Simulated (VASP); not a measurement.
Write the native input for VASP 6.6.1 that does the following.

```yaml
Task: single point
Functional: PBE
Potentials_or_basis: VASP PAW PBE potentials, release 64 (Zr_sv, O)
Cutoff: 600 eV
k_mesh: 8 × 8 × 8
Occupations: gaussian, width 0.05 eV
Spin: no spin polarisation
Hubbard_terms: Zr d U = 8.0 eV
Dipole_correction: no
Further_INCAR_settings: ALGO = Normal; EDIFF = 1e-06; NBANDS = 19
```

The structure of ZrO2 lies in POSCAR:

```
ZrO2
1.0
    0.0000000000      2.6110500000      2.5730250000
    2.6110500000      0.0000000000      2.5730250000
    2.6110500000      2.6110500000      0.0000000000
Zr O
1 2
Direct
    0.0000000000      0.0000000000      0.0000000000
    0.2500000000      0.2500000000      0.2500000000
    0.7500000000      0.7500000000      0.7500000000
```

One way to write it, as run:

INCAR

```
SYSTEM = ZrO2
  PREC = Accurate
  ENCUT = 600
  EDIFF = 1E-6
  ISMEAR = 0
  SIGMA = 0.05
  LREAL = .FALSE.
  LASPH = .TRUE.
  NELM = 200
  ALGO = Normal
  ISIF = 2
  LWAVE = .FALSE.
  LCHARG = .FALSE.
  LMAXMIX = 4
  LDAU = .TRUE.
  LDAUTYPE = 2
  LDAUL = 2 -1
  LDAUU = 8 0
  LDAUJ = 0 0
  LDAUPRINT = 1
  GGA = PE
  NBANDS = 19
  GGA_COMPAT = .FALSE.
```

KPOINTS

```
regular mesh
0
G
  8 8 8
  0 0 0
```

Potentials or basis: VASP PAW PBE potentials, release 64 (Zr_sv, O).

The run is started by

```console
$ cat potpaw_PBE.64/Zr_sv/POTCAR potpaw_PBE.64/O/POTCAR > POTCAR
$ mpirun -np 1 vasp_std > vasp.out
```

It gave:

The pressure is 5.0 GPa and the band gap on the k mesh is 4.46 eV.

Caveat: the stress differs along the axes, from 3 to 9 GPa.

It took 81 s on 1 thread of Intel Xeon 8259CL (shared host), peak memory 0.2 GiB.
